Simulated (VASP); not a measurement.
# Be3CdSe4 (P4/mmm) in VASP: notebook

Be3CdSe4 is run at these levels: PBE; tasks: single point, relaxation of cell and atoms.

Program: VASP 6.6.1. These are calculated values, not measurements. Logs are shortened: lines on timing, memory, paths and dates and some standing lists are left out, and cuts for length are marked.

**1. The cell of the first run**

Symmetry: P4/mmm, No. 123, tetragonal system. The conventional cell has a = 3.168 Å, b = 3.168 Å, c = 17.870 Å, α = 90.00°, β = 90.00°, γ = 90.00°. Within 3.0 Å of Be (site symmetry 4mm) lie 4 Se at 2.24 Å. Within 3.6 Å of Be (site symmetry 4/mmm) lie 8 Se at 2.74 Å and 4 Be at 3.17 Å. Cd (site symmetry 4/mmm) has 2 Be at 3.03 Å and 4 Cd at 3.17 Å and 8 Se at 3.78 Å within 4.0 Å. Within 3.0 Å of Se (site symmetry 4mm) lie 4 Be at 2.24 Å. Se (site symmetry 4mm) has 4 Be at 2.74 Å and 5 Se at 3.15 to 3.17 Å within 3.6 Å.

**2. Single point, PBE**

File INCAR:

```
PREC = Accurate
ENCUT = 600
EDIFF = 1E-6
ISMEAR = 0
SIGMA = 0.15
LREAL = False
LASPH = True
NELM = 120
ALGO = Normal
ISIF = 2
LWAVE = False
LCHARG = False
GGA = PE
NBANDS = 31
GGA_COMPAT = False
```

File KPOINTS:

```
Automatic mesh
0
Gamma
  4 4 1
```

File POSCAR:

```
Be3CdSe4
1.0
    3.1678671219      0.0000000000      0.0000000000
    0.0000000000      3.1678671219      0.0000000000
    0.0000000000      0.0000000000     17.8699369286
Be Cd Se
3 1 4
Direct
    0.5000000000      0.5000000000      0.1694095172
    0.5000000000      0.5000000000      0.5000000000
    0.5000000000      0.5000000000      0.8305904828
    0.5000000000      0.5000000000      0.0000000000
    0.0000000000      0.0000000000      0.8295354882
    0.0000000000      0.0000000000      0.1704645118
    0.0000000000      0.0000000000      0.4118840473
    0.0000000000      0.0000000000      0.5881159527
```

Potentials or basis: VASP PAW PBE potentials, release 64 (Be, Cd, Se).

On the command line:

```
> cat potpaw_PBE.64/Be/POTCAR potpaw_PBE.64/Cd/POTCAR potpaw_PBE.64/Se/POTCAR > POTCAR
> mpirun -np 1 vasp_std > vasp.out
```

OUTCAR:

```text
PREC = Accurate
   ENCUT = 600
   EDIFF = 1E-6
   ISMEAR = 0
   LREAL = False
   LASPH = True
   NELM = 120
   ISIF = 2
   GGA = PE

 ion  position               nearest neighbor table
   1  0.500  0.500  0.169-   6 2.24   6 2.24   6 2.24   6 2.24   4 3.03
   2  0.500  0.500  0.500-
   3  0.500  0.500  0.831-   5 2.24   5 2.24   5 2.24   5 2.24   4 3.03
   4  0.500  0.500  0.000-   1 3.03   3 3.03
   5  0.000  0.000  0.830-   3 2.24   3 2.24   3 2.24   3 2.24
   6  0.000  0.000  0.170-   1 2.24   1 2.24   1 2.24   1 2.24
   7  0.000  0.000  0.412-
   8  0.000  0.000  0.588-

  LATTYP: Found a simple tetragonal cell.
 ALAT       =     3.1678671219
 C/A-ratio  =     5.6409995246

  Lattice vectors:

 A1 = (   3.1678671219,   0.0000000000,   0.0000000000)
 A2 = (   0.0000000000,   3.1678671219,   0.0000000000)
 A3 = (   0.0000000000,   0.0000000000,  17.8699369286)

Analysis of symmetry for initial positions (statically):
=====================================================================
 Subroutine PRICEL returns:
 Original cell was already a primitive cell.

 Routine SETGRP: Setting up the symmetry group for a
 simple tetragonal supercell.

 Subroutine GETGRP returns: Found 16 space group operations
 (whereof 16 operations were pure point group operations)
 out of a pool of 16 trial point group operations.

The static configuration has the point symmetry D_4h.

Analysis of symmetry for dynamics (positions and initial velocities):
=====================================================================
 Subroutine PRICEL returns:
 Original cell was already a primitive cell.

 Routine SETGRP: Setting up the symmetry group for a
 simple tetragonal supercell.

 Subroutine GETGRP returns: Found 16 space group operations
 (whereof 16 operations were pure point group operations)
 out of a pool of 16 trial point group operations.

The dynamic configuration has the point symmetry D_4h.

 Subroutine INISYM returns: Found 16 space group operations
 (whereof 16 operations are pure point group operations),
 and found     1 'primitive' translations

[... 87 lines left out ...]
   EDIFF  = 0.1E-05   stopping-criterion for ELM
   LREAL  =      F    real-space projection
   EDIFFG = 0.1E-04   stopping-criterion for IOM
   NSW    =      0    number of steps for IOM
   IBRION =     -1    ionic relax: 0-MD 1-quasi-New 2-CG
   NFREE  =      0    steps in history (QN), initial steepest desc. (CG)
   ISIF   =      2    stress and relaxation
   ISYM   =      2    0-nonsym 1-usesym 2-fastsym
   POTIM  = 0.5000    time-step for ionic-motion
   TEBEG  =    0.0;   TEEND  =   0.0 temperature during run
   PSTRESS=    0.0 pullay stress
   NELECT =      42.0000    total number of electrons
   NUPDOWN=      -1.0000    fix difference up-down
   EMIN   =  10.00;   EMAX   =-10.00  energy-range for DOS
   EFERMI =   0.00;   METHOD = LEGACY
   ISMEAR =     0;   SIGMA  =   0.15  broadening in eV -4-tet -1-fermi 0-gaus
   EFERMI_NEDOS =   21; number of points for ismear=-14 and -15
   IALGO  =     38    algorithm
   IMIX   =      4    mixing-type and parameters
     AMIX     =   0.40;   BMIX     =  1.00
     AMIX_MAG =   1.60;   BMIX_MAG =  1.00
  volume/ion in A,a.u.               =      22.42       151.27
  Fermi-wavevector in a.u.,A,eV,Ry     =   1.009111  1.906943 13.854881  1.018305
  Thomas-Fermi vector in A             =   2.142019
   LORBIT       =      0    0 simple, 1 ext, 2 COOP (PROOUT), +10 PAW based schemes
   GGA     = PE    functional components
   LHFCALC =     F    Hartree Fock is set to
   AEXX    =    0.0000 exact exchange contribution
   IVDW    =     0    specifies the selected vdW correction
   LEPSILON=     F    determine dielectric tensor
   LRPA    =     F    only Hartree local field effects (RPA)
 non-spin polarized calculation
 Gauss-broadening in eV      SIGMA  =   0.15
  energy-cutoff  :      600.00
  volume of cell :      179.33
 maximum number of plane-waves:      6016
 NGX is ok and might be reduce to    28
   NGX = 13   NGY = 13   NGZ = 71

 number of electron      41.9999997 magnetization

 Free energy of the ion-electron system (eV)
  ---------------------------------------------------
  ext. energy  EPLUGINS =         0.00000000
  ---------------------------------------------------
  free energy    TOTEN  =       -24.71984519 eV

  energy without entropy =      -24.66475512  energy(sigma->0) =      -24.69230015

 E-fermi :   2.7318     XC(G=0):  -8.7365

 val. band max:        2.7261704404   @ k =   0.5000   0.0000   0.0000
 cond. band min:       2.8442176716   @ k =   0.5000   0.0000   0.0000
 fundamental gap:      0.1180472312
 Fermi energy:         2.7317999785

 k-point     1 :       0.0000    0.0000    0.0000
  band No.  band energies     occupation
      1     -12.3851      2.00000
      2     -12.3748      2.00000
      3     -11.7020      2.00000
      4     -10.8205      2.00000
      5      -6.2563      2.00000
      6      -6.0337      2.00000
[... 193 lines left out ...]
     30       5.6546      0.00000
     31       5.6546      0.00000

------------------------ aborting loop because EDIFF is reached ----------------------------------------

  FORCE on cell =-STRESS in cart. coord.  units (eV):
  Direction    XX          YY          ZZ          XY          YZ          ZX
  --------------------------------------------------------------------------------------
  -------------------------------------------------------------------------------------
  Total       -0.0951795     -0.0951795      0.0317881      0.0000000      0.0000000     -0.0000000
  in kB       -0.8503485     -0.8503485      0.2840002      0.0000000      0.0000000     -0.0000000
  external PRESSURE =      -0.4722322 kB  Pullay stress =       0.0000000 kB

 VOLUME and BASIS-vectors are now :
 -----------------------------------------------------------------------------
  energy-cutoff  :      600.00
  volume of cell :      179.33
      direct lattice vectors                 reciprocal lattice vectors
     3.167867122  0.000000000  0.000000000     0.315669806  0.000000000  0.000000000
     0.000000000  3.167867122  0.000000000     0.000000000  0.315669806  0.000000000
     0.000000000  0.000000000 17.869936929     0.000000000  0.000000000  0.055959907

 POSITION                                       TOTAL-FORCE (eV/Angst)
 -----------------------------------------------------------------------------------
      1.58393      1.58393      3.02734         0.000000      0.000000     -0.072649
      1.58393      1.58393      8.93497         0.000000      0.000000      0.000000
      1.58393      1.58393     14.84260         0.000000     -0.000000      0.072649
      1.58393      1.58393      0.00000         0.000000      0.000000      0.000000
      0.00000      0.00000     14.82375        -0.000000     -0.000000     -0.042330
      0.00000      0.00000      3.04619         0.000000      0.000000      0.042330
      0.00000      0.00000      7.36034         0.000000      0.000000     -0.032019
      0.00000      0.00000     10.50959        -0.000000     -0.000000      0.032019
 -----------------------------------------------------------------------------------
    total drift:                                0.000000      0.000000     -0.000000

  FREE ENERGIE OF THE ION-ELECTRON SYSTEM (eV)
  ---------------------------------------------------
  free  energy   TOTEN  =       -24.7198451858 eV

  energy  without entropy=      -24.6647551153  energy(sigma->0) =      -24.69230015
```

stdout:

```text
POSCAR found type information on POSCAR BeCdSe
 POSCAR found :  3 types and       8 ions
 scaLAPACK will be used
 LDA part: xc-table for (Slater+PW92), standard interpolation
 POSCAR, INCAR and KPOINTS ok, starting setup
 FFT: planning ... GRIDC
 FFT: planning ... GRID_SOFT
 FFT: planning ... GRID
 WAVECAR not read
 entering main loop
```

Wall time 55 s (1 thread of Intel Xeon Platinum 8375C at 2.90GHz (Ice Lake), shared host); peak memory 0.34 GiB.

What came out:

- Free energy: -24.7198 eV
- Pressure: 0.0 GPa
- Largest force: 0.073 eV/Å
- Band gap on the k mesh: zero (band 21 reaches 3.42 eV, above the bottom of band 22 at 1.75 eV)

Forces in eV/Å, atoms in the order of the input:
```
Be   0.000  0.000 -0.073
Be   0.000  0.000  0.000
Be   0.000  0.000  0.073
Cd   0.000  0.000  0.000
Se   0.000  0.000 -0.042
Se   0.000  0.000  0.042
Se   0.000  0.000 -0.032
Se   0.000  0.000  0.032
```

Caveat: the k points lie up to 0.50 Å⁻¹ apart.

[end of part 1 of 2]
